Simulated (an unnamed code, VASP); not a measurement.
**One calculation of Mg, two programs**

```
Mg
1.0
    -1.78998    1.78998    1.78998
     1.78998   -1.78998    1.78998
     1.78998    1.78998   -1.78998
Mg
1
Direct
  0.00000 0.00000 0.00000
```

Alike in both runs: functional PBE; k mesh 22 × 22 × 22; occupations gaussian, width 0.1 eV; no spin polarisation.

The unnamed code relaxed the structure, and its values are those at the end. VASP's run is a single point on that final structure, the one shown.

|  | VASP | unnamed code |
| --- | --- | --- |
| version | VASP 6.6.1 | unnamed code |
| potentials or method | VASP PAW PBE potentials, release 64 (Mg) | scalar-relativistic, plane waves, PAW |
| plane-wave cutoff (eV) | 600 | 420 |
| valence electrons in the cell | 2 | 10 |

```tsv
	VASP	unnamed code	unnamed code less VASP
gap on the k mesh at the Fermi level (eV)	none	none	-
pressure (GPa)	-0.1	0.0	+0.13
```

A gap of «none» marks a metal or a gap that the smearing closes. The functional is the same, so the differences come from potentials, cutoffs and numerics. VASP's potentials hold 2 valence electrons a cell and the unnamed code's 10, so a difference there can come from the potentials and not from the codes.
